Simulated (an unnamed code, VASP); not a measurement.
## Two plane-wave programs on Al9H

The input INCAR:

```
SYSTEM = Al9H
PREC = Accurate ; ENCUT = 520
EDIFF = 1E-6 ; ISMEAR = 0
SIGMA = 0.1 ; LREAL = Auto
LASPH = .True. ; NELM = 100
ALGO = Normal ; ISIF = 2
LWAVE = .False. ; LCHARG = .True.
LDIPOL = .True. ; IDIPOL = 3
DIPOL = 0.5 0.5 0.300 ; GGA = PE
LELF = .True. ; LVHAR = .True.
LVACPOTAV = .True. ; NBANDS = 44
```

Contents of KPOINTS:

```
regular mesh
0
Gamma
  5 3 1
  0 0 0
```

Contents of POSCAR:

```
Al9H
1.0
    5.7086446660      0.0000000000      0.0000000000
   -1.4271611665      9.7033329366      0.0000000000
    0.0000000000      0.0000000000     22.7902708839
Al H
18 2
Direct
    0.2662242802      0.0648971207      0.1755134908
    0.7662242802      0.0648971207      0.1755134908
    0.3354843969      0.3419375876      0.2192156219
    0.8354843969      0.3419375876      0.2192156219
    0.1493364202      0.5973456810      0.2279560482
    0.6493364202      0.5973456810      0.2279560482
    0.4631884436      0.8527537744      0.2366964744
    0.9631884436      0.8527537744      0.2366964744
    0.0319869115      0.1277383811      0.2808269846
    0.5319869115      0.1277383811      0.2808269846
    0.0997952748      0.4042696946      0.3301089530
    0.5997952748      0.4042696946      0.3301089530
    0.4144272444      0.6597110304      0.3369829646
    0.9144272444      0.6597110304      0.3369829646
    0.2263180843      0.9111292163      0.3449343063
    0.7263180843      0.9111292163      0.3449343063
    0.2962616061      0.1814597108      0.3857027821
    0.7962616061      0.1814597108      0.3857027821
    0.6062804321      0.3915457330      0.4616123669
    0.6062804321      0.4578200255      0.4616123669
```

Input for the unnamed code:

```yaml
crystal:
  lattice:
    - [5.708644666, 0.0, 0.0]
    - [-1.4271611665, 9.7033329366, 0.0]
    - [0.0, 0.0, 22.7902708839]
  atoms:
    - { symbol: Al, position: [0.2662242802, 0.0648971207, 0.1755134908] }
    - { symbol: Al, position: [0.7662242802, 0.0648971207, 0.1755134908] }
    - { symbol: Al, position: [0.3354843969, 0.3419375876, 0.2192156219] }
    - { symbol: Al, position: [0.8354843969, 0.3419375876, 0.2192156219] }
    - { symbol: Al, position: [0.1493364202, 0.597345681, 0.2279560482] }
    - { symbol: Al, position: [0.6493364202, 0.597345681, 0.2279560482] }
    - { symbol: Al, position: [0.4631884436, 0.8527537744, 0.2366964744] }
    - { symbol: Al, position: [0.9631884436, 0.8527537744, 0.2366964744] }
    - { symbol: Al, position: [0.0319869115, 0.1277383811, 0.2808269846] }
    - { symbol: Al, position: [0.5319869115, 0.1277383811, 0.2808269846] }
    - { symbol: Al, position: [0.0997952748, 0.4042696946, 0.330108953] }
    - { symbol: Al, position: [0.5997952748, 0.4042696946, 0.330108953] }
    - { symbol: Al, position: [0.4144272444, 0.6597110304, 0.3369829646] }
    - { symbol: Al, position: [0.9144272444, 0.6597110304, 0.3369829646] }
    - { symbol: Al, position: [0.2263180843, 0.9111292163, 0.3449343063] }
    - { symbol: Al, position: [0.7263180843, 0.9111292163, 0.3449343063] }
    - { symbol: Al, position: [0.2962616061, 0.1814597108, 0.3857027821] }
    - { symbol: Al, position: [0.7962616061, 0.1814597108, 0.3857027821] }
    - { symbol: H, position: [0.6062804321, 0.391545733, 0.4616123669] }
    - { symbol: H, position: [0.6062804321, 0.4578200255, 0.4616123669] }
basis:
  ecutwfc: 420
kpoints:
  mp_grid: { grid: [5, 3, 1] }
hamiltonian:
  xc: pbe
scf:
  occupations: { method: gaussian, width: 0.1 }
output:
  forces: true
  eigenvalues: true
efield:
  axis: 3
  dipole_correction: true
  ramp_width: 0.04
```

Alike in both runs: task single point; functional PBE; k mesh 5 × 3 × 1; occupations gaussian, width 0.1 eV; no spin polarisation.

|  | VASP | unnamed code |
| --- | --- | --- |
| version | VASP 6.6.1 | unnamed code |
| potentials or method | VASP PAW PBE potentials, release 64 (Al, H) | scalar-relativistic, plane waves, PAW |
| plane-wave cutoff (eV) | 520 | 420 |
| valence electrons in the cell | 56 | 56 |

|  | VASP | unnamed code | unnamed code less VASP |
| --- | --- | --- | --- |
| gap on the k mesh at the Fermi level (eV) | none | none | - |
| rms of the force components (eV/Å) | 0.911 | 0.904 | -0.0064 |
| work function, face that differs most (eV) | 4.14 | 4.13 | -0.002 |

Atom by atom the forces differ by 0.007 eV/Å (rms over components). A gap of «none» marks a metal or a gap that the smearing closes. The functional is the same, so the differences come from potentials, cutoffs and numerics.

Run times:

|  | unnamed code | VASP |
| --- | --- | --- |
| wall time | 13 s | not given |
| run on | 1 thread | 1 core |
| processor | AMD EPYC 9R45 (Zen 5) | Intel Xeon 6975P-C (Granite Rapids) |
| launch command | `dft run input.yaml --threads 1 --pin off --max-ram 3072MiB --backend cpu --events-out ev --progress --plain --runs-dir out` | `mpirun -np 1 vasp_std > vasp.out` |

Each run was timed once on a host shared with other jobs, which can slow it. A run may also have computed things that aren't shown. The unnamed code was a development build. These times show the scale of the cost.
